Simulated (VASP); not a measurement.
A run of VASP 6.6.1:

The input INCAR:

```
PREC = Accurate ; ENCUT = 600
EDIFF = 1E-6 ; ISMEAR = 0
SIGMA = 0.1 ; LREAL = False
LASPH = True ; NELM = 100
ALGO = Fast ; ISIF = 3
LWAVE = False ; LCHARG = False
GGA = PS ; IBRION = 2
NSW = 80 ; EDIFFG = -0.01
```

KPOINTS

```
regular mesh
0
Gamma
  12 12 8
```

Contents of POSCAR:

```
Al3Cu2
1.0
    4.0919516368      0.0000000000      0.0000000000
   -2.0459758184      3.5437340685      0.0000000000
    0.0000000000      0.0000000000      4.9927787000
Al Cu
3 2
Direct
    0.0000000000      0.0000000000      0.0000000000
    0.3333333333      0.6666666667      0.3499253500
    0.6666666667      0.3333333333      0.6500746500
    0.3333333333      0.6666666667      0.8395121300
    0.6666666667      0.3333333333      0.1604878700
```

Potentials or basis: VASP PAW PBE potentials, release 64 (Al, Cu).

The run is started by

```console
$ cat potpaw_PBE.64/Al/POTCAR potpaw_PBE.64/Cu/POTCAR > POTCAR
$ mpirun -np 1 vasp_std > vasp.out
```

Hardware: 1 thread of Intel Xeon 8259CL (shared host).

Task: How long does it take, and how much memory?

Result: It took 40 min on 1 thread of Intel Xeon 8259CL (shared host), peak memory 0.38 GiB. Counts: scf iterations 84, k points 131, ion steps 12.
